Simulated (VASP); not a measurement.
Set up this calculation in VASP 6.6.1, as the native input.

- Task: single point
- Functional: LDA
- Potentials or basis: VASP PAW LDA potentials, release 64 (Mo_sv, S)
- Cutoff: 520 eV
- k mesh: 10 × 10 × 3
- Occupations: fermi-dirac, width 0.05 eV
- Spin: no spin polarisation
- Hubbard terms: Mo d U = 8.0 eV
- Dipole correction: no
- k mesh for the DOS: 15 × 15 × 5
- Occupations for the DOS: tetrahedron
- Further INCAR settings: ALGO = Normal; EDIFF = 1e-07

The system is MoS2.

```
Mo S
1.0
     3.16900    0.00000    0.00000
    -1.58450    2.74443    0.00000
     0.00000    0.00000   12.32400
Mo S
2 4
Direct
  0.66667 0.33333 0.75000
  0.33333 0.66667 0.25000
  0.66667 0.33333 0.37700
  0.33333 0.66667 0.87700
  0.66667 0.33333 0.12300
  0.33333 0.66667 0.62300
```

The input as run:

POSCAR

```
MoS2
1.0
    3.1690000000      0.0000000000      0.0000000000
   -1.5845000000      2.7444345046      0.0000000000
    0.0000000000      0.0000000000     12.3240000000
Mo S
2 4
Direct
    0.6666666667      0.3333333333      0.7500000000
    0.3333333333      0.6666666667      0.2500000000
    0.6666666667      0.3333333333      0.3770000000
    0.3333333333      0.6666666667      0.8770000000
    0.6666666667      0.3333333333      0.1230000000
    0.3333333333      0.6666666667      0.6230000000
```

INCAR.step1

```
SYSTEM = MoS2
ALGO = Normal ; EDIFF = 1E-7
ENCUT = 520 ; ISIF = 2
ISMEAR = -1 ; LASPH = .True.
LCHARG = .True. ; LDAU = .True.
LDAUJ = 0 0 ; LDAUL = 2 -1
LDAUPRINT = 1 ; LDAUTYPE = 2
LDAUU = 8 0 ; LMAXMIX = 4
LREAL = .False. ; LWAVE = .False.
NBANDS = 35 ; NELM = 150
PREC = Accurate ; SIGMA = 0.05
```

KPOINTS.step1

```
k-points
0
Gamma
  10 10 3
  0 0 0
```

INCAR.step2

```
SYSTEM = MoS2
ALGO = Normal ; EDIFF = 1E-7
ENCUT = 520 ; ICHARG = 11
ISIF = 2 ; ISMEAR = -5
LASPH = .True. ; LCHARG = .False.
LDAU = .True. ; LDAUJ = 0 0
LDAUL = 2 -1 ; LDAUPRINT = 1
LDAUTYPE = 2 ; LDAUU = 8 0
LMAXMIX = 4 ; LORBIT = 11
LREAL = .False. ; LWAVE = .False.
NEDOS = 1001 ; NELM = 150
PREC = Accurate ; SIGMA = 0.05
```

KPOINTS.step2

```
k-points
0
Gamma
  15 15 5
  0 0 0
```

Potentials or basis: VASP PAW LDA potentials, release 64 (Mo_sv, S).

Launch:

```console
$ cat potpaw_LDA.64/Mo_sv/POTCAR potpaw_LDA.64/S/POTCAR > POTCAR
$ cp INCAR.step1 INCAR
$ cp KPOINTS.step1 KPOINTS
$ mpirun -np 1 vasp_std > vasp.out
$ cp INCAR.step2 INCAR
$ cp KPOINTS.step2 KPOINTS
$ mpirun -np 1 vasp_std > vasp.out
```

It gave:

```
Valence electrons inside the program's atomic spheres : Mo 12.32; S 3.71
```

Run time: 9.8 min on 1 thread of Intel Xeon 8259CL (shared host), peak memory 0.3 GiB.
